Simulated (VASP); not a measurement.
Input of a VASP 6.6.1 run:

Contents of INCAR:

```
SYSTEM = BaLiMnF
PREC = Accurate
ENCUT = 750
EDIFF = 1E-6
ISMEAR = -1
SIGMA = 0.0391
LREAL = .FALSE.
LASPH = .TRUE.
NELM = 120
ALGO = Normal
ISIF = 2
LWAVE = .FALSE.
LCHARG = .FALSE.
GGA = PE
NBANDS = 43
GGA_COMPAT = .FALSE.
```

The input KPOINTS:

```
regular mesh
0
G
  4 4 2
  0 0 0
```

The input POSCAR:

```
BaLiMnF
1.0
    4.0973282016      0.0000000000      0.0000000000
    0.0000000000      4.0973282016      0.0000000000
    0.0000000000      0.0000000000      9.5700747940
Ba Mn Li F
2 2 2 2
Direct
    0.2500000000      0.2500000000      0.3268479827
    0.7500000000      0.7500000000      0.6731520173
    0.2500000000      0.7500000000      0.0000000000
    0.7500000000      0.2500000000      0.0000000000
    0.7500000000      0.7500000000      0.1442575274
    0.2500000000      0.2500000000      0.8557424726
    0.2500000000      0.7500000000      0.5000000000
    0.7500000000      0.2500000000      0.5000000000
```

Potentials or basis: VASP PAW PBE potentials, release 64 (Ba_sv, Mn_pv, Li_sv, F).

The run is started by

```sh
$ cat potpaw_PBE.64/Ba_sv/POTCAR potpaw_PBE.64/Mn_pv/POTCAR potpaw_PBE.64/Li_sv/POTCAR potpaw_PBE.64/F/POTCAR > POTCAR
$ mpirun -np 1 vasp_std > vasp.out
```

Task: Predict the largest force.

Result: 0.134 eV/Å.

Task: Estimate the band gap on the k mesh.

Result: Zero (bands 33 and 34 overlap by 0.57 eV).

Forces on the atoms (eV/Å):
```
Ba   0.000  0.000 -0.134
Ba   0.000  0.000  0.134
Mn   0.000  0.000  0.000
Mn   0.000  0.000  0.000
Li   0.000  0.000 -0.012
Li   0.000  0.000  0.012
F    0.000  0.000  0.000
F    0.000  0.000  0.000
```

Caveat: the k points lie up to 0.38 Å⁻¹ apart, too coarse for converged energies and pressures of a metal; spin-orbit coupling is left out, which moves the levels of the heavy elements; the run has no spin polarisation. Spin polarisation is off, so any magnetic state and its effect on volume and gap are missing.

Timing: the PBE single point behind this (8 atoms in its input) took 6.2 min of wall time on one MPI rank of Intel Xeon 8259CL. The host was shared with other jobs, which can slow a run.
